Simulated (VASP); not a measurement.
ScGa, 4 atoms in the cell. It takes space group Cmcm (No. 63, orthorhombic). The conventional cell has a = 4.022 Å, b = 10.205 Å, c = 3.895 Å, α = 90.00°, β = 90.00°, γ = 90.00°. Within 4.1 Å of Sc (site symmetry m2m) lie 7 Ga at 2.85 to 3.02 Å and 10 Sc at 3.42 to 4.02 Å. Ga (site symmetry m2m) has 2 Ga at 2.58 Å and 7 Sc at 2.85 to 3.02 Å within 3.4 Å. 

* Program: VASP 6.6.1
* Task: single point
* Functional: PBEsol
* Potentials or basis: VASP PAW PBE potentials, release 64 (Sc_sv, Ga_d)
* Cutoff: 520 eV
* k mesh: 6 × 6 × 6
* Occupations: methfessel-paxton, width 0.05 eV
* Spin: no spin polarisation
* Dipole correction: no
* Further INCAR settings: ALGO = Normal; EDIFF = 1e-06; NBANDS = 32

Potentials or basis: VASP PAW PBE potentials, release 64 (Sc_sv, Ga_d).

The run is started by

```sh
$ cat potpaw_PBE.64/Sc_sv/POTCAR potpaw_PBE.64/Ga_d/POTCAR > POTCAR
$ mpirun -np 1 vasp_std > vasp.out
```

Hardware: 1 thread of Intel(R) Xeon(R) 6975P-C (Granite Rapids), with other jobs on the host.

Task: How long does it take, and how much memory?

Result: Wall time 100 s on 1 thread of Intel(R) Xeon(R) 6975P-C (Granite Rapids), on a shared host, peak memory 0.28 GiB. Counts: scf iterations 14, k points 52.
